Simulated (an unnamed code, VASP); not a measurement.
# One calculation of LiTa3O4, two programs

```
CELL_PARAMETERS angstrom
2.85961 0.00000 0.00000
0.00000 2.91218 0.00000
0.00000 0.00000 10.89659
ATOMIC_POSITIONS crystal
Li 0.00000 0.00000 0.86638
Ta 0.50000 0.00000 0.38125
Ta 0.50000 0.50000 0.60252
Ta 0.00000 0.50000 0.08357
O 0.00000 0.00000 0.68684
O 0.50000 0.00000 0.14073
O 0.50000 0.50000 0.94272
O 0.00000 0.50000 0.29600
```

Change from the starting cell: species swapped into the Ba4GaSn3 type (Pmm2, No. 25).

Alike in both runs: functional PBE; k mesh 10 × 10 × 4; occupations gaussian, width 0.1 eV; no spin polarisation.

The unnamed code relaxed the structure, and its values are those at the end. VASP's run is a single point on that final structure, the one shown.

```csv
,VASP,unnamed code
version,VASP 6.6.1,unnamed code
potentials or method,"VASP PAW PBE potentials, release 64 (Li_sv, Ta_pv, O)","scalar-relativistic, plane waves, PAW"
plane-wave cutoff (eV),520,420
valence electrons in the cell,60,66
```

```tsv
	VASP	unnamed code	unnamed code less VASP
gap on the k mesh at the Fermi level (eV)	none	none	-
rms of the force components (eV/Å)	0.020	0.001	-0.0188
```

A gap of «none» marks a metal or a gap that the smearing closes. The functional is the same, so the differences come from potentials, cutoffs and numerics. VASP's potentials hold 60 valence electrons a cell and the unnamed code's 66, so a difference there can come from the potentials and not from the codes.

Spin-orbit coupling is off throughout. Noted on VASP's run: the cutoff is under 1.25 times that of the potentials, so the pressure is a little rough.

How long it took:

- unnamed code: 5.9 min of wall time on 1 thread of an Intel Xeon at 2.7 GHz, started by `dft run input.yaml --threads 1 --pin off --max-ram 2560MiB --backend cpu --events-out ev --progress --plain --runs-dir out`.

Each time is that of a single run on a shared host, so it is rough. The unnamed code's time covers its whole relaxation, of 9 steps. The unnamed code was a development build. These times show the scale of the cost.
